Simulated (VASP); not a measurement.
# InSb (P1) in VASP: a series of runs

InSb is run at these levels: PBE; tasks: single point.

Program: VASP 6.6.1. These are calculated values, not measurements. Logs are shortened: lines on timing, memory, paths and dates and some standing lists are left out, and cuts for length are marked.

### Step 1. The cell of the first run

The typed cell holds 16 atoms: a = 8.605 Å, b = 8.605 Å, c = 8.605 Å, α = 60.00°, β = 60.00°, γ = 60.00°.

### Step 2. Single point, PBE

File INCAR:

```
PREC = Accurate ; ENCUT = 520
EDIFF = 1E-7 ; ISMEAR = -1
SIGMA = 0.02 ; LREAL = Auto
LASPH = True ; NELM = 100
ALGO = Normal ; ISIF = 2
LWAVE = False ; LCHARG = False
GGA = PE ; NBANDS = 86
```

File KPOINTS:

```
regular mesh
0
Gamma
  2 2 2
```

File POSCAR:

```
InSb
1.0
    0.0000000000      6.0844212426      6.0844212426
    6.0844212426      0.0000000000      6.0844212426
    6.0844212426      6.0844212426      0.0000000000
In Sb
8 8
Direct
    0.0040483719      0.0005620913     -0.0046717673
   -0.0017102695      0.0056927354      0.4974665427
   -0.0039992300      0.4965696620      0.0039997231
   -0.0011096372      0.5000132928      0.5006028312
    0.5015293778      0.0012352859      0.0015224127
    0.4958629391      0.0049503476      0.5000916075
    0.5064774244      0.4947742571     -0.0034558751
    0.5008458288      0.4942336962      0.4997269056
    0.2458192719      0.2564674499      0.2527078482
    0.2446146380      0.2504653178      0.7544075791
    0.2522379597      0.7463488833      0.2495192130
    0.2560949411      0.7492424206      0.7516198037
    0.7495892901      0.2533034677      0.2465730002
    0.7506427182      0.2475046418      0.7469805786
    0.7492704430      0.7483275432      0.2517881223
    0.7498969611      0.7501967431      0.7508521876
```

Potentials or basis: VASP PAW PBE potentials, release 64 (In_d, Sb).

Started as:

```sh
> cat potpaw_PBE.64/In_d/POTCAR potpaw_PBE.64/Sb/POTCAR > POTCAR
> mpirun -np 1 vasp_std > vasp.out
```

OUTCAR:

```text
PREC = Accurate
   ENCUT = 520
   EDIFF = 1E-7
   ISMEAR = -1
   LREAL = Auto
   LASPH = True
   NELM = 100
   ISIF = 2
   GGA = PE

 ion  position               nearest neighbor table
   1  0.004  0.001  0.995-  10 2.98  12 3.01  14 3.05  11 3.06  13 3.07  15 3.09
   2  0.998  0.006  0.497-  14 2.99   9 3.03  13 3.04  16 3.07  11 3.09  12 3.12
   3  0.996  0.497  0.004-  13 2.98  10 3.02   9 3.03  16 3.04  15 3.04  12 3.12
   4  0.999  0.500  0.501-   9 2.99  15 3.03  10 3.04  11 3.04  16 3.04  14 3.05
   5  0.502  0.001  0.002-  14 3.01  15 3.03  16 3.05  10 3.07  11 3.07   9 3.08
   6  0.496  0.005  0.500-  12 3.02   9 3.03  10 3.04  13 3.06  16 3.07  15 3.07
[... 8 lines left out ...]
  15  0.749  0.748  0.252-   5 3.03   4 3.03   3 3.04   8 3.06   6 3.07   1 3.09
  16  0.750  0.750  0.751-   7 3.04   3 3.04   4 3.04   5 3.05   2 3.07   6 3.07

  LATTYP: Found a face centered cubic cell.
 ALAT       =    12.1688424852

  Lattice vectors:

 A1 = (   0.0000000000,   6.0844212426,   6.0844212426)
 A2 = (   6.0844212426,   0.0000000000,   6.0844212426)
 A3 = (   6.0844212426,   6.0844212426,   0.0000000000)

Analysis of symmetry for initial positions (statically):
=====================================================================
 Subroutine PRICEL returns:
 Original cell was already a primitive cell.

 Routine SETGRP: Setting up the symmetry group for a
 face centered cubic supercell.

 Subroutine GETGRP returns: Found  1 space group operations
 (whereof  1 operations were pure point group operations)
 out of a pool of 48 trial point group operations.

The static configuration has the point symmetry C_1 .

Analysis of symmetry for dynamics (positions and initial velocities):
=====================================================================
 Subroutine PRICEL returns:
 Original cell was already a primitive cell.

 Routine SETGRP: Setting up the symmetry group for a
 face centered cubic supercell.

 Subroutine GETGRP returns: Found  1 space group operations
 (whereof  1 operations were pure point group operations)
 out of a pool of 48 trial point group operations.

The dynamic configuration has the point symmetry C_1 .

 Subroutine INISYM returns: Found  1 space group operations
 (whereof  1 operations are pure point group operations),
 and found     1 'primitive' translations

----------------------------------------------------------------------------------------

                                     Primitive cell

  volume of cell :     450.4928

  direct lattice vectors                    reciprocal lattice vectors
     0.000000000  6.084421243  6.084421243    -0.082177085  0.082177085  0.082177085
     6.084421243  0.000000000  6.084421243     0.082177085 -0.082177085  0.082177085
     6.084421243  6.084421243  0.000000000     0.082177085  0.082177085 -0.082177085

  length of vectors
     8.604671040  8.604671040  8.604671040     0.142334886  0.142334886  0.142334886

  position of ions in fractional coordinates (direct lattice)
     0.004048372  0.000562091  0.995328233
     0.998289730  0.005692735  0.497466543
     0.996000770  0.496569662  0.003999723
     0.998890363  0.500013293  0.500602831
     0.501529378  0.001235286  0.001522413
     0.495862939  0.004950348  0.500091608
[... 8 lines left out ...]
     0.749270443  0.748327543  0.251788122
     0.749896961  0.750196743  0.750852188

  ion indices of the primitive-cell ions
   primitive index   ion index
                 1           1
                 2           2
                 3           3
                 4           4
                 5           5
                 6           6
[... 8 lines left out ...]
                15          15
                16          16

----------------------------------------------------------------------------------------

 KPOINTS: regular mesh

Automatic generation of k-mesh.
 Grid dimensions read from file:
 generate k-points for:    2    2    2

 Generating k-lattice:

  Cartesian coordinates                     Fractional coordinates (reciprocal lattice)
    -0.041088542  0.041088542  0.041088542     0.500000000  0.000000000  0.000000000
     0.041088542 -0.041088542  0.041088542     0.000000000  0.500000000  0.000000000
     0.041088542  0.041088542 -0.041088542     0.000000000  0.000000000  0.500000000

  Length of vectors
     0.071167443  0.071167443  0.071167443

  Shift w.r.t. Gamma in fractional coordinates (k-lattice)
     0.000000000  0.000000000  0.000000000

 Subroutine IBZKPT returns following result:
 ===========================================

 Found      8 irreducible k-points:

 Following reciprocal coordinates:
            Coordinates               Weight
  0.000000  0.000000  0.000000      1.000000
  0.500000  0.000000  0.000000      1.000000
  0.000000  0.500000  0.000000      1.000000
  0.000000  0.000000  0.500000      1.000000
  0.500000  0.500000  0.500000      1.000000
  0.500000  0.500000  0.000000      1.000000
  0.000000  0.500000  0.500000      1.000000
  0.500000  0.000000  0.500000      1.000000
   k-points           NKPTS =      8   k-points in BZ     NKDIM =      8   number of bands    NBANDS=     86
   number of dos      NEDOS =    301   number of ions     NIONS =     16
   total plane-waves  NPLWV = 262144
   dimension x,y,z NGX =    64 NGY =   64 NGZ =   64
   dimension x,y,z NGXF=   128 NGYF=  128 NGZF=  128
   ions per type =               8   8
   NGX,Y,Z   is equivalent  to a cutoff of  12.37, 12.37, 12.37 a.u.
   NGXF,Y,Z  is equivalent  to a cutoff of  24.73, 24.73, 24.73 a.u.
 SYSTEM =  unknown system
   PREC   = accura    normal or accurate (medium, high low for compatibility)
   ISTART =      0    job   : 0-new  1-cont  2-samecut
   ICHARG =      2    charge: 1-file 2-atom 10-const
   ISPIN  =      1    spin polarized calculation?
   LNONCOLLINEAR =      F non collinear calculations
   LSORBIT =      F    spin-orbit coupling
   LASPH  =      T    aspherical Exc in radial PAW
   ENCUT  =  520.0 eV  38.22 Ry    6.18 a.u.  16.00 16.00 16.00*2*pi/ulx,y,z
   NELM   =    100;   NELMIN=  2; NELMDL= -5     # of ELM steps
   EDIFF  = 0.1E-06   stopping-criterion for ELM
   LREAL  =      T    real-space projection
   EDIFFG = 0.1E-05   stopping-criterion for IOM
   NSW    =      0    number of steps for IOM
   IBRION =     -1    ionic relax: 0-MD 1-quasi-New 2-CG
   NFREE  =      0    steps in history (QN), initial steepest desc. (CG)
   ISIF   =      2    stress and relaxation
   ISYM   =      2    0-nonsym 1-usesym 2-fastsym
   POTIM  = 0.5000    time-step for ionic-motion
   TEBEG  =    0.0;   TEEND  =   0.0 temperature during run
   PSTRESS=    0.0 pullay stress
   NELECT =     144.0000    total number of electrons
   NUPDOWN=      -1.0000    fix difference up-down
   EMIN   =  10.00;   EMAX   =-10.00  energy-range for DOS
   EFERMI =   0.00;   METHOD = LEGACY
   ISMEAR =    -1;   SIGMA  =   0.02  broadening in eV -4-tet -1-fermi 0-gaus
   EFERMI_NEDOS =   21; number of points for ismear=-14 and -15
   IALGO  =     38    algorithm
   IMIX   =      4    mixing-type and parameters
     AMIX     =   0.40;   BMIX     =  1.00
     AMIX_MAG =   1.60;   BMIX_MAG =  1.00
  volume/ion in A,a.u.               =      28.16       190.00
  Fermi-wavevector in a.u.,A,eV,Ry     =   1.119351  2.115267 17.047382  1.252947
  Thomas-Fermi vector in A             =   2.255990
   LORBIT       =      0    0 simple, 1 ext, 2 COOP (PROOUT), +10 PAW based schemes
   GGA     = PE    functional components
   LHFCALC =     F    Hartree Fock is set to
   AEXX    =    0.0000 exact exchange contribution
   IVDW    =     0    specifies the selected vdW correction
   LEPSILON=     F    determine dielectric tensor
   LRPA    =     F    only Hartree local field effects (RPA)
 non-spin polarized calculation
  energy-cutoff  :      520.00
  volume of cell :      450.49
 maximum number of plane-waves:     12150
 NGX is ok and might be reduce to    64
   NGX = 31   NGY = 31   NGZ = 31

 number of electron     144.0000004 magnetization

 Free energy of the ion-electron system (eV)
  ---------------------------------------------------
  ext. energy  EPLUGINS =         0.00000000
  ---------------------------------------------------
  free energy    TOTEN  =       -50.55643282 eV

  energy without entropy =      -50.49284089  energy(sigma->0) =      -50.52463686

 E-fermi :   6.9279     XC(G=0):  -9.8446

 val. band max:        6.9274245323   @ k =   0.5000   0.0000   0.5000
 cond. band min:       6.9283108199   @ k =   0.0000   0.5000   0.5000
 fundamental gap:      0.0008862875
 Fermi energy:         6.9279296838

 k-point     1 :       0.0000    0.0000    0.0000
  band No.  band energies     occupation
      1      -7.4960      2.00000
      2      -7.4915      2.00000
      3      -7.4851      2.00000
      4      -7.3880      2.00000
      5      -7.3857      2.00000
      6      -7.3812      2.00000
[... 76 lines left out ...]
     83       9.4431      0.00000
     84       9.4467      0.00000

 k-point     2 :       0.5000    0.0000    0.0000
  band No.  band energies     occupation
      1      -7.4418      2.00000
      2      -7.4384      2.00000
      3      -7.4342      2.00000
      4      -7.4309      2.00000
      5      -7.4280      2.00000
      6      -7.4220      2.00000
[... 76 lines left out ...]
     83      10.8688      0.00000
     84      10.8785      0.00000

 k-point     3 :       0.0000    0.5000    0.0000
  band No.  band energies     occupation
      1      -7.4458      2.00000
      2      -7.4415      2.00000
      3      -7.4317      2.00000
      4      -7.4296      2.00000
      5      -7.4252      2.00000
      6      -7.4192      2.00000
[... 76 lines left out ...]
     83      10.8917      0.00000
     84      10.9124      0.00000

 k-point     4 :       0.0000    0.0000    0.5000
  band No.  band energies     occupation
      1      -7.4439      2.00000
      2      -7.4381      2.00000
      3      -7.4317      2.00000
      4      -7.4295      2.00000
      5      -7.4290      2.00000
      6      -7.4227      2.00000
[... 76 lines left out ...]
     83      10.8627      0.00000
     84      10.8668      0.00000

 k-point     5 :       0.5000    0.5000    0.5000
  band No.  band energies     occupation
      1      -7.4423      2.00000
      2      -7.4408      2.00000
      3      -7.4350      2.00000
      4      -7.4298      2.00000
      5      -7.4259      2.00000
      6      -7.4201      2.00000
[... 76 lines left out ...]
     83      10.8546      0.00000
     84      10.8609      0.00000

 k-point     6 :       0.5000    0.5000    0.0000
  band No.  band energies     occupation
      1      -7.4518      2.00000
      2      -7.4472      2.00000
      3      -7.4133      2.00000
      4      -7.4062      2.00000
      5      -7.3927      2.00000
      6      -7.3905      2.00000
[... 76 lines left out ...]
     83      10.3562      0.00000
     84      10.3568      0.00000

 k-point     7 :       0.0000    0.5000    0.5000
  band No.  band energies     occupation
      1      -7.4588      2.00000
      2      -7.4384      2.00000
      3      -7.4175      2.00000
      4      -7.3989      2.00000
      5      -7.3937      2.00000
      6      -7.3898      2.00000
[... 76 lines left out ...]
     83      10.3575      0.00000
     84      10.3629      0.00000

 k-point     8 :       0.5000    0.0000    0.5000
  band No.  band energies     occupation
      1      -7.4522      2.00000
      2      -7.4473      2.00000
      3      -7.4088      2.00000
      4      -7.4049      2.00000
      5      -7.3979      2.00000
      6      -7.3912      2.00000
[... 76 lines left out ...]
     83      10.3552      0.00000
     84      10.3634      0.00000
 [bands above 84 left out]

------------------------ aborting loop because EDIFF is reached ----------------------------------------

  FORCE on cell =-STRESS in cart. coord.  units (eV):
  Direction    XX          YY          ZZ          XY          YZ          ZX
  --------------------------------------------------------------------------------------
  -------------------------------------------------------------------------------------
  Total       10.0491051      9.4315660     10.1085484     -0.0512796      0.1679170     -0.1929583
  in kB       35.7396383     33.5433608     35.9510483     -0.1823758      0.5971967     -0.6862562
  external PRESSURE =      35.0780158 kB  Pullay stress =       0.0000000 kB

 VOLUME and BASIS-vectors are now :
 -----------------------------------------------------------------------------
  energy-cutoff  :      520.00
  volume of cell :      450.49
      direct lattice vectors                 reciprocal lattice vectors
     0.000000000  6.084421243  6.084421243    -0.082177085  0.082177085  0.082177085
     6.084421243  0.000000000  6.084421243     0.082177085 -0.082177085  0.082177085
     6.084421243  6.084421243  0.000000000     0.082177085  0.082177085 -0.082177085

 POSITION                                       TOTAL-FORCE (eV/Angst)
 -----------------------------------------------------------------------------------
      6.05942      6.08063      0.02805        -0.039223      0.034661     -0.029975
      3.06143      9.10081      6.10865         0.006097      0.020284      0.021002
      3.04568      6.08442      9.08143         0.120231      0.012948      0.039530
      6.08817      9.12355      9.11996        -0.000594     -0.003108     -0.015360
      0.01678      3.06078      3.05903        -0.070990      0.008059     -0.106168
      3.07289      6.05981      3.04716         0.064013      0.053539     -0.035900
[... 8 lines left out ...]
      6.08513      6.09086      9.11202        -0.170120     -0.040868     -0.120646
      9.13301      9.13119      9.12720         0.001866     -0.019003      0.023392
 -----------------------------------------------------------------------------------
    total drift:                               -0.002649     -0.013511      0.027645

  FREE ENERGIE OF THE ION-ELECTRON SYSTEM (eV)
  ---------------------------------------------------
  free  energy   TOTEN  =       -50.5564328217 eV

  energy  without entropy=      -50.4928408897  energy(sigma->0) =      -50.52463686
```

It took 19 min on 1 thread of Intel Xeon Platinum 8375C at 2.90GHz (Ice Lake), shared host; peak memory 0.67 GiB.

What came out:

| Property | Result |
| --- | --- |
| Free energy | -50.5564 eV |
| Pressure | 3.5 GPa |
| Largest force | 0.462 eV/Å |
| Band gap on the k mesh | zero (bands 72 and 73 overlap by 0.38 eV) |

Forces in eV/Å, atoms in the order of the input:
```
In  -0.039  0.035 -0.030
In   0.006  0.020  0.021
In   0.120  0.013  0.040
In  -0.001 -0.003 -0.015
In  -0.071  0.008 -0.106
In   0.064  0.054 -0.036
In   0.167 -0.019  0.042
In   0.034 -0.008  0.085
Sb   0.377 -0.095 -0.036
Sb   0.106 -0.012 -0.232
Sb  -0.196  0.122  0.097
Sb   0.055  0.314  0.335
Sb  -0.058 -0.219  0.029
Sb  -0.397 -0.150 -0.096
Sb  -0.170 -0.041 -0.121
Sb   0.002 -0.019  0.023
```

Stress tensor (GPa, compression positive):
```
 3.57 -0.02 -0.07
-0.02  3.35  0.06
-0.07  0.06  3.60
```

Caveat: the k points lie up to 0.45 Å⁻¹ apart; the atoms stand as in a frame of molecular dynamics; semilocal functionals underestimate gaps, so a narrow gap can read as zero; spin-orbit coupling is left out, which moves the levels of the heavy elements.

(Continued in part 2 of 2.)
